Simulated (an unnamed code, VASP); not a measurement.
# One calculation of InF3, two programs

File INCAR:

```
PREC = Accurate ; ENCUT = 520
EDIFF = 1E-7 ; ISMEAR = 0
SIGMA = 0.02 ; LREAL = F
LASPH = T ; NELM = 100
ALGO = Normal ; ISIF = 2
LWAVE = F ; LCHARG = F
IBRION = 2 ; NSW = 60
EDIFFG = -0.01 ; KPAR = 2
```

Contents of KPOINTS:

```
Automatic mesh
0
Gamma
  6 6 6
```

Contents of POSCAR:

```
InF3
1.0
    2.7051500000      1.5618190807      4.7925000000
   -2.7051500000      1.5618190807      4.7925000000
    0.0000000000     -3.1236381614      4.7925000000
In F
2 6
Direct
    0.0000000000      0.0000000000      0.0000000000
    0.5000000000      0.5000000000      0.5000000000
    0.8584000000      0.6416000000      0.2500000000
    0.2500000000      0.8584000000      0.6416000000
    0.6416000000      0.2500000000      0.8584000000
    0.1416000000      0.3584000000      0.7500000000
    0.7500000000      0.1416000000      0.3584000000
    0.3584000000      0.7500000000      0.1416000000
```

Input for the unnamed code:

```yaml
crystal:
  lattice:
    - [2.70515, 1.5618190807, 4.7925]
    - [-2.70515, 1.5618190807, 4.7925]
    - [0.0, -3.1236381614, 4.7925]
  atoms:
    - { symbol: In, position: [0.0, 0.0, 0.0] }
    - { symbol: In, position: [0.5, 0.5, 0.5] }
    - { symbol: F, position: [0.8584, 0.6416, 0.25] }
    - { symbol: F, position: [0.25, 0.8584, 0.6416] }
    - { symbol: F, position: [0.6416, 0.25, 0.8584] }
    - { symbol: F, position: [0.1416, 0.3584, 0.75] }
    - { symbol: F, position: [0.75, 0.1416, 0.3584] }
    - { symbol: F, position: [0.3584, 0.75, 0.1416] }
basis:
  ecutwfc: 420
kpoints:
  mp_grid: { grid: [6, 6, 6] }
hamiltonian:
  xc: lda
scf:
  occupations: { method: gaussian, width: 0.02 }
output:
  forces: true
  stress: true
  eigenvalues: true
relax:
  adjacent_minimum: "off"
  f_tol: 0.01
  max_steps: 40
```

Alike in both runs: task relaxation of the atoms; functional LDA; k mesh 6 × 6 × 6; occupations gaussian, width 0.02 eV; no spin polarisation.

|  | VASP | unnamed code |
| --- | --- | --- |
| version | VASP 6.6.1 | unnamed code |
| potentials or method | VASP PAW LDA potentials, release 64 (In_d, F) | scalar-relativistic, plane waves, PAW |
| plane-wave cutoff (eV) | 520 | 420 |
| valence electrons in the cell | 68 | 68 |

|  | VASP | unnamed code | unnamed code less VASP |
| --- | --- | --- | --- |
| gap on the k mesh at the Fermi level, each at its own relaxed structure (eV) | 4.16 | 4.19 | +0.033 |

LDA's correlation is that of Perdew and Zunger in VASP and of Perdew and Wang (1992) in the unnamed code. The unnamed code's warnings: stress scf threshold loose.

Run times:

- unnamed code: 27 s of wall time on 2 threads of an AMD EPYC (Zen 3), started by `dft run input.yaml --threads 2 --pin off --max-ram 5120MiB --backend cpu --events-out ev --progress --plain --runs-dir out`.

Each time is that of a single run on a host shared with other jobs, which can slow it. The unnamed code's time covers its whole relaxation, of 3 steps. The unnamed code was a development build.
